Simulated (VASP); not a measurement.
Si10H4F: single point with PBE

System: Si10H4F, a slab with vacuum.

```
CELL_PARAMETERS angstrom
7.67918 0.00000 0.00000
0.00000 7.67918 0.00000
0.00000 0.00000 19.25550
ATOMIC_POSITIONS crystal
H 0.40939 0.00000 0.05193
H 0.09061 0.00000 0.05193
H 0.90939 0.00000 0.05193
H 0.59061 0.00000 0.05193
H 0.40939 0.50000 0.05193
H 0.09061 0.50000 0.05193
H 0.90939 0.50000 0.05193
H 0.59061 0.50000 0.05193
Si 0.25000 0.00000 0.09688
Si 0.75000 0.00000 0.09688
Si 0.25000 0.50000 0.09688
Si 0.75000 0.50000 0.09688
Si 0.29318 0.26884 0.17188
Si 0.76868 0.24968 0.16953
Si 0.22574 0.76287 0.17009
Si 0.71272 0.75214 0.15829
Si 0.02697 0.16636 0.24200
Si 0.53493 0.28917 0.24302
Si 0.97151 0.82545 0.23305
Si 0.49900 0.76119 0.25286
Si 0.98265 0.94475 0.36085
Si 0.49944 0.02439 0.31488
Si 0.11301 0.46847 0.25822
Si 0.42734 0.50124 0.32227
Si 0.26778 0.96889 0.40425
Si 0.76043 0.17145 0.33393
Si 0.19139 0.24573 0.35522
Si 0.75331 0.48003 0.37599
F 0.62472 0.43634 0.43382
F 0.13931 0.31162 0.45075
```

```json
{
  "Program": "VASP 6.6.1",
  "Task": "single point",
  "Functional": "PBE",
  "Potentials or basis": "VASP PAW PBE potentials, release 64 (H, Si, F)",
  "Cutoff": "520 eV",
  "k mesh": "2 × 2 × 1",
  "Occupations": "fermi-dirac, width 0.05 eV",
  "Spin": "no spin polarisation",
  "Dipole correction": "no",
  "Further INCAR settings": "ALGO = Normal; EDIFF = 1e-06; NBANDS = 72; NELMDL = -8"
}
```

```json
{
  "Largest force": "4.926 eV/Å",
  "Band gap on the k mesh": "0.17 eV (least direct gap 0.18 eV)"
}
```

Forces on the atoms (eV/Å):
```
H   -0.520 -0.056 -0.076
H    0.545  0.242 -0.053
H   -0.498 -0.068  0.046
H    0.605  0.330 -0.259
H   -0.507  0.219 -0.115
H    0.520 -0.184 -0.012
H   -0.554  0.166 -0.068
H    0.460 -0.326 -0.042
Si   0.084  0.824  0.360
Si  -0.551  0.683 -0.419
Si  -0.099  0.983  0.288
Si   0.409 -0.473 -0.091
Si  -0.801 -0.896 -0.337
Si   0.367 -0.177 -0.096
Si   1.343 -0.551  0.709
Si   0.654  0.107  2.202
Si  -1.145 -0.533 -0.231
Si  -0.691 -0.573  0.111
Si  -0.121  0.096  0.123
Si  -0.921 -0.405 -1.411
Si  -0.391 -0.060 -1.605
Si  -0.327 -0.035 -0.262
Si   0.691 -0.187  0.523
Si  -0.255  0.555 -0.976
Si   0.637  0.582 -0.190
Si   1.050 -0.747  0.458
Si  -0.105  0.863  2.991
Si   2.020  0.506 -3.413
F   -1.945 -0.818  4.451
F    0.047 -0.069 -2.605
```

Levels at points of the mesh, in eV from the valence-band top:
```csv
k point,band 49,band 50,band 51,band 52,band 53,band 54
"(0.00, 0.00, 0.00)",-0.52,-0.34,-0.13,0.26,0.68,0.74
"(0.50, 0.00, 0.00)",-0.53,-0.37,0.00,0.18,0.60,0.76
"(0.00, 0.50, 0.00)",-0.58,-0.43,-0.32,0.17,0.59,0.79
"(0.50, 0.50, 0.00)",-0.54,-0.36,-0.27,0.19,0.73,0.98
```

Wall time 24 min on 1 thread of Oxide Virtual Turin-like Processor, with other jobs on the host, peak memory 1.1 GiB.

Caveat: there is no dipole correction, which matters where the two faces differ.
